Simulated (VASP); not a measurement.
Set up this calculation in VASP 6.6.1, as the native input.

```
Task                   : single point
Functional             : r2SCAN
Potentials or basis    : VASP PAW PBE potentials, release 64 (Zn, Fe, S)
Cutoff                 : 520 eV
k mesh                 : 6 × 6 × 6
Occupations            : fermi-dirac, width 0.1 eV
Spin                   : no spin polarisation
Dipole correction      : no
Further INCAR settings : ALGO = Normal; EDIFF = 1e-06; NBANDS = 65
```

The system is ZnFe2S4.

```xyz
14
Lattice="0.0000 5.0028 5.0028 5.0028 0.0000 5.0028 5.0028 5.0028 0.0000" Properties=species:S:1:pos:R:3 pbc="T T T"
Zn    0.0000    0.0000    0.0000
Zn    2.5014    2.5014    2.5014
Fe    6.2535    6.2535    6.2535
Fe    6.2535    3.7521    3.7521
Fe    3.7521    3.7521    6.2535
Fe    3.7521    6.2535    3.7521
S     3.8442    3.8442    3.8442
S     8.6629    6.3456    6.3456
S     6.1615    6.1615    3.8442
S     6.3456    8.6629    6.3456
S     3.8442    6.1615    6.1615
S     8.6629    8.6629    8.6629
S     6.1615    3.8442    6.1615
S     6.3456    6.3456    8.6629
```

The input as run:

POSCAR

```
ZnFe2S4
1.0
    0.0000000000      5.0028286800      5.0028286800
    5.0028286800      0.0000000000      5.0028286800
    5.0028286800      5.0028286800      0.0000000000
Zn Fe S
2 4 8
Direct
    0.0000000000      0.0000000000      0.0000000000
    0.2500000000      0.2500000000      0.2500000000
    0.6250000000      0.6250000000      0.6250000000
    0.1250000000      0.6250000000      0.6250000000
    0.6250000000      0.6250000000      0.1250000000
    0.6250000000      0.1250000000      0.6250000000
    0.3842000000      0.3842000000      0.3842000000
    0.4026000000      0.8658000000      0.8658000000
    0.3842000000      0.3842000000      0.8474000000
    0.8658000000      0.4026000000      0.8658000000
    0.8474000000      0.3842000000      0.3842000000
    0.8658000000      0.8658000000      0.8658000000
    0.3842000000      0.8474000000      0.3842000000
    0.8658000000      0.8658000000      0.4026000000
```

INCAR.step1

```
SYSTEM = ZnFe2S4
PREC     = Accurate       ! precision mode
ENCUT    = 520            ! plane-wave cutoff, eV
ISMEAR   = -1             ! smearing method
SIGMA    = 0.1            ! smearing width, eV
LREAL    = .False.        ! projectors in reciprocal space
LASPH    = .True.         ! aspherical terms in the spheres
NELM     = 100            ! most SCF steps
NBANDS   = 65             ! bands
GGA      = PE             ! functional
ALGO     = Normal         ! electronic algorithm
EDIFF    = 1E-4           ! SCF threshold, eV
LWAVE    = .True.         ! write WAVECAR
LCHARG   = .False.        ! write CHGCAR
```

INCAR.step2

```
SYSTEM = ZnFe2S4
PREC     = Accurate       ! precision mode
ENCUT    = 520            ! plane-wave cutoff, eV
EDIFF    = 1E-6           ! SCF threshold, eV
ISMEAR   = -1             ! smearing method
SIGMA    = 0.1            ! smearing width, eV
LREAL    = .False.        ! projectors in reciprocal space
LASPH    = .True.         ! aspherical terms in the spheres
NELM     = 100            ! most SCF steps
ALGO     = Normal         ! electronic algorithm
ISIF     = 2              ! what is computed and relaxed
LWAVE    = .False.        ! write WAVECAR
LCHARG   = .False.        ! write CHGCAR
METAGGA  = R2SCAN         ! meta-GGA
LMIXTAU  = .True.       
NBANDS   = 65             ! bands
ISTART   = 1
```

KPOINTS

```
Automatic mesh
0
Gamma
  6 6 6
  0 0 0
```

Potentials or basis: VASP PAW PBE potentials, release 64 (Zn, Fe, S).

Run with:

```console
$ cat potpaw_PBE.64/Zn/POTCAR potpaw_PBE.64/Fe/POTCAR potpaw_PBE.64/S/POTCAR > POTCAR
$ cp INCAR.step1 INCAR
$ mpirun -np 1 vasp_std > vasp.out
$ cp INCAR.step2 INCAR
$ mpirun -np 1 vasp_std > vasp.out
```

It gave:

The pressure is -12.2 GPa, the largest force is 1.441 eV/Å and the band gap on the k mesh is zero (bands 52 and 53 overlap by 0.22 eV).

Caveat: the cell stands under tension; the PAW data sets were made with another functional, which shifts forces and pressure a little; the run has no spin polarisation.

Run time: 38 min on 1 thread of Intel(R) Xeon(R) Platinum 8259CL CPU @ 2.50GHz (Skylake/Cascade Lake), on a shared host, peak memory 0.55 GiB.
